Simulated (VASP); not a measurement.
SrTaO2: single point with PBE

Crystal: SrTaO2.

```xyz
4
Lattice="3.7346 0.0000 0.0000 0.0000 3.7346 0.0000 0.0000 0.0000 5.1625" Properties=species:S:1:pos:R:3 pbc="T T T"
Sr    1.8673    1.8673    2.5813
Ta    0.0000    0.0000    0.0000
O     1.8673    0.0000    0.6716
O     0.0000    1.8673    4.4909
```

The cell was generated, and may not be a known phase.

- Program: VASP 6.6.1
- Task: single point
- Functional: PBE
- Potentials or basis: VASP PAW PBE potentials, release 64 (Sr_sv, Ta_pv, O)
- Cutoff: 600 eV
- k mesh: 5 × 5 × 4
- Occupations: gaussian, width 0.2 eV
- Spin: no spin polarisation

The pressure is 0.9 GPa and the band gap on the k mesh is zero (an odd number of electrons rules out a gap without spin polarisation).

Forces on the atoms (eV/Å):
```
Sr   0.000  0.000  0.000
Ta   0.000  0.000  0.000
O    0.000  0.000  0.002
O    0.000  0.000 -0.002
```

Stress tensor (GPa, compression positive):
```
1.07 0.00 0.00
0.00 1.07 0.00
0.00 0.00 0.51
```

Levels at points of the mesh, in eV from the Fermi level:
```
           k point  band 12  band 13  band 14  band 15  band 16  band 17  band 18  band 19  band 20  band 21
(0.00, 0.00, 0.00)    -6.62    -6.38    -5.27    -5.27    -2.40     0.09     0.90     2.10     3.04     3.04
(0.00, 0.00, 0.50)    -6.59    -6.46    -5.35    -5.35    -0.70    -0.40     0.13     3.12     3.12     3.14
```

Run time: 37 s on 1 thread of Intel Xeon 8481C (shared host), peak memory 0.21 GiB.

Caveat: spin-orbit coupling is left out, which moves the levels of the heavy elements; an odd number of electrons without spin polarisation forces a metal; a magnetic or distorted state may lie lower.
